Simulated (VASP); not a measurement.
Input of a VASP 6.6.1 run:

Contents of POSCAR:

```
ZrS2
1.0
    3.6910035152      0.0000000000      0.0000000000
   -1.8455017576      3.1965028097      0.0000000000
    0.0000000000      0.0000000000      6.1572787439
Zr S
1 2
Direct
    0.0000000000      0.0000000000      0.0000000000
    0.6666666667      0.3333333333      0.7643318249
    0.3333333333      0.6666666667      0.2356681751
```

The input INCAR.step1:

```
PREC = Accurate
ENCUT = 500
ISMEAR = 0
SIGMA = 0.02
LREAL = False
LASPH = True
NELM = 120
GGA = PE
ALGO = Normal
EDIFF = 1E-5
LWAVE = True
LCHARG = False
GGA_COMPAT = False
IBRION = 2
EDIFFG = -0.01
NELMIN = 4
NSW = 100
KPAR = 4
```

Contents of INCAR.step2:

```
PREC = Accurate
ENCUT = 500
EDIFF = 1E-7
ISMEAR = 0
SIGMA = 0.02
LREAL = False
LASPH = True
NELM = 120
ALGO = Normal
ISIF = 2
LWAVE = False
LCHARG = False
METAGGA = R2SCAN
LMIXTAU = True
IBRION = 2
NSW = 60
EDIFFG = -0.008
ISTART = 1
GGA_COMPAT = False
NELMIN = 4
KPAR = 4
```

Contents of KPOINTS:

```
Automatic mesh
0
Gamma
  12 12 6
```

Potentials or basis: VASP PAW PBE potentials, release 64 (Zr_sv, S).

Run with:

```bash
$ cat potpaw_PBE.64/Zr_sv/POTCAR potpaw_PBE.64/S/POTCAR > POTCAR
$ cp INCAR.step1 INCAR
$ mpirun -np 4 vasp_std > vasp.out
$ cp INCAR.step2 INCAR
$ mpirun -np 4 vasp_std > vasp.out
```

(1) Estimate the band gap on the k mesh.

(2) What does it give for the energy gained by relaxing?

Results:

(1) 1.40 eV (least direct gap 2.02 eV).

(2) 0.7 meV/atom.

Caveat: the cell differs from its parent crystal (strain along c alone, the other axes held: +1.0 %).

Time and hardware: the r2SCAN relaxation behind this (3 atoms in its input) took 5.1 min of wall time on 4 MPI ranks of Intel Xeon Platinum 8259CL (Skylake/Cascade Lake). The host was shared, so the time is rough.
